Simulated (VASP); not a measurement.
Write the native input for VASP 6.6.1 that does the following.

```
Task                   : relaxation of cell and atoms
Functional             : PBE
Potentials or basis    : VASP PAW PBE potentials, release 64 (Br)
Cutoff                 : 600 eV
k mesh                 : 9 × 9 × 4
Occupations            : gaussian, width 0.02 eV
Spin                   : no spin polarisation
Dipole correction      : no
Further INCAR settings : ALGO = Normal; EDIFF = 1e-06; IBRION = 2; EDIFFG = -0.01; NSW = 100; ISIF = 3
```

The structure of Br lies in POSCAR:

```
Br
1.0
    4.5397098287      0.0000000000      0.0000000000
   -2.2698549143      3.9315040374      0.0000000000
    0.0000000000      0.0000000000      9.6950102855
Br
4
Direct
    0.3333333333      0.6666666667      0.3701627438
    0.6666666667      0.3333333333      0.8701627438
    0.6666666667      0.3333333333      0.6298372562
    0.3333333333      0.6666666667      0.1298372562
```

These files were run (other wordings do the same):

INCAR

```
ALGO = Normal
EDIFF = 1E-6
EDIFFG = -0.01
ENCUT = 600
GGA = PE
IBRION = 2
ISIF = 3
ISMEAR = 0
LASPH = T
LCHARG = F
LREAL = F
LWAVE = F
NELM = 80
NSW = 100
PREC = Accurate
SIGMA = 0.02
```

KPOINTS

```
k-points
0
Gamma
  9 9 4
```

Potentials or basis: VASP PAW PBE potentials, release 64 (Br).

Launch:

```console
$ cat potpaw_PBE.64/Br/POTCAR > POTCAR
$ mpirun -np 1 vasp_std > vasp.out
```

It gave:

- Pressure after relaxing: 0.0 GPa
- Largest force after relaxing: 0.008 eV/Å
- Band gap on the k mesh: 0.89 eV (least direct gap 0.95 eV)

Caveat: the relaxation stopped at its first step, so nothing moved; this functional lacks dispersion, which holds the molecules together, so the pressure and a relaxed volume are unreliable.

Wall time 46 s on 1 thread of Intel(R) Xeon(R) 6975P-C (Granite Rapids) (shared host), peak memory 0.35 GiB.
